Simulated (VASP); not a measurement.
Runs of VASP 6.6.1 on Mn. The structure is that of space group P6_3/mmc (No. 194), or close to it. The cells are those of the table. 

```tsv
cell	k mesh	gap on the mesh (eV)	pressure (GPa)
a = 2.434, b = 2.434, c = 7.838 Å, angles 90.0, 90.0, 120.0°, 4 atoms	19 × 19 × 6	none	0.4
a = 2.497, b = 2.497, c = 8.041 Å, angles 90.0, 90.0, 120.0°, 4 atoms	17 × 17 × 5	none	(b)
a = 2.434, b = 2.434, c = 7.838 Å, angles 90.0, 90.0, 120.0°, 4 atoms	17 × 17 × 5	none	0.4
a = 2.466, b = 2.466, c = 7.941 Å, angles 90.0, 90.0, 120.0°, 4 atoms	17 × 17 × 5	none	(a)
a = 2.528, b = 2.528, c = 8.140 Å, angles 90.0, 90.0, 120.0°, 4 atoms	17 × 17 × 5	none	-28.9
a = 2.332, b = 2.332, c = 7.511 Å, angles 90.0, 90.0, 120.0°, 4 atoms	17 × 17 × 5	none	56.8
a = 2.434, b = 2.434, c = 7.838 Å, angles 90.0, 90.0, 120.0°, 4 atoms	14 × 14 × 4	none	0.4
a = 2.367, b = 2.367, c = 7.623 Å, angles 90.0, 90.0, 120.0°, 4 atoms	17 × 17 × 5	none	33.6
```

Alike in all rows: task single point; level LDA; potentials or basis VASP PAW LDA potentials, release 64 (Mn_pv); no spin polarisation; cutoff (eV) 520; smearing fermi-dirac 0.1 eV.

Task: Fill in the values left out.

Result: (a) -11.6; (b) -21.2.

Caveats: the run has no spin polarisation.

A gap of «none» marks levels without a gap at the run's occupations.

Cost: 8 timed runs behind this (LDA single point; inputs of 4 atoms) took 71 s to 1.9 min of wall time each (median 92 s), on one MPI rank of AMD EPYC 7R43 (Zen 3) or Intel Xeon 6975P-C (Granite Rapids). Launch command: `mpirun -np 1 vasp_std > vasp.out`. The hosts were shared with other jobs, which can slow a run.
